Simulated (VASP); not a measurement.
## MnSi4C: relaxation of cell and atoms with PBE

Crystal: MnSi4C.

```
CELL_PARAMETERS angstrom
0.00000 3.63668 3.63668
3.63668 0.00000 3.63668
3.63668 3.63668 0.00000
ATOMIC_POSITIONS crystal
Mn 0.75000 0.75000 0.75000
Si 0.87549 0.37484 0.37484
Si 0.37484 0.37484 0.37484
Si 0.37484 0.87549 0.37484
Si 0.37484 0.37484 0.87549
C 0.00000 0.00000 0.00000
```

The cell was generated, and may not be a known phase.

| Quantity | Value |
| --- | --- |
| Program | VASP 6.6.1 |
| Task | relaxation of cell and atoms |
| Functional | PBE |
| Potentials or basis | VASP PAW PBE potentials, release 64 (Mn_pv, Si, C) |
| Cutoff | 600 eV |
| k mesh | 4 × 4 × 4 |
| Occupations | gaussian, width 0.1 eV |
| Spin | collinear spin, ferromagnetic start |
| Starting moments | [4.0, 0.0, 0.0, 0.0, 0.0, 0.0] μB |
| Dipole correction | no |
| Further INCAR settings | ALGO = Normal; EDIFF = 1e-06; IBRION = 2; EDIFFG = -0.04; NSW = 90; ISIF = 3 |

```json
{
  "Relaxed volume": "12.83 Å³/atom",
  "Relaxed cell": "a = 4.774 Å, b = 4.774 Å, c = 4.774 Å, α = 60.00°, β = 60.00°, γ = 60.00°",
  "Space group after relaxing (to 0.1 Å)": "F-43m (No. 216)",
  "Ionic steps": "8",
  "Pressure after relaxing": "-0.4 GPa",
  "Largest force after relaxing": "0.004 eV/Å",
  "Net moment": "0.00 μB per cell",
  "Valence electrons inside the program's atomic spheres": "Mn 11.55; Si 1.63; C 2.06"
}
```

Forces on the atoms (eV/Å):
```
Mn   0.000  0.000  0.000
Si   0.002 -0.002 -0.002
Si   0.002  0.002  0.002
Si  -0.002  0.002 -0.002
Si  -0.002 -0.002  0.002
C    0.000  0.000  0.000
```

Step by step:
```
step  energy change (eV)  largest force (eV/Å)  pressure (GPa)  volume (Å³)
   1              0.0000                0.0411          -11.17        96.19
   2              0.3474                0.0933           -6.55        81.46
   3              0.6687                0.1519           18.26        68.44
   4              0.2465                0.1266           -1.20        77.40
   5              0.2440                0.1312            0.17        76.61
   6              0.2443                0.1292           -0.45        76.97
   7              0.2446                0.1606           -0.45        76.93
   8              0.2435                0.0040           -0.44        76.96
```

Final structure:
```cif
data_structure
_symmetry_space_group_name_H-M 'P 1'
_symmetry_Int_Tables_number 1
_cell_length_a 4.7744
_cell_length_b 4.7744
_cell_length_c 4.7744
_cell_angle_alpha 60.000
_cell_angle_beta 60.000
_cell_angle_gamma 60.000
_cell_volume 76.96
loop_
_atom_site_label
_atom_site_type_symbol
_atom_site_fract_x
_atom_site_fract_y
_atom_site_fract_z
_atom_site_occupancy
Mn1 Mn 0.75000 0.75000 0.75000 1
Si1 Si 0.87689 0.37437 0.37437 1
Si2 Si 0.37437 0.37437 0.37437 1
Si3 Si 0.37437 0.87689 0.37437 1
Si4 Si 0.37437 0.37437 0.87689 1
C1 C 0.00000 0.00000 0.00000 1
```

Levels at points of the mesh, in eV from the Fermi level:
Spin up:
```
           k point  band 15  band 16  band 17  band 18  band 19  band 20
(0.00, 0.00, 0.00)    -1.36    -1.36    -1.36     0.26     0.26     0.26
(0.50, 0.00, 0.00)    -0.75    -0.15    -0.15     0.77     0.77     1.34
(0.50, 0.50, 0.00)    -0.67     0.49     0.58     0.58     0.65     0.65
```
Spin down:
```
           k point  band 13  band 14  band 15  band 16  band 17  band 18  band 19  band 20  band 21  band 22
(0.00, 0.00, 0.00)    -3.35    -3.35    -1.36    -1.36    -1.36     0.26     0.26     0.26     0.83     1.32
(0.50, 0.00, 0.00)    -2.17    -1.64    -0.75    -0.15    -0.15     0.77     0.77     1.34     1.34     1.55
(0.50, 0.50, 0.00)    -1.93    -1.56    -0.67     0.49     0.58     0.58     0.65     0.65     0.91     1.97
```

Run time: 4.7 min on 1 thread of Intel(R) Xeon(R) 6975P-C (Granite Rapids), on a shared host, peak memory 0.33 GiB.

Caveat: the k points lie up to 0.40 Å⁻¹ apart in the final cell; the volume moved by over 15 % at a fixed basis, so the end points are rough; the moments typed at the start vanished in this run.
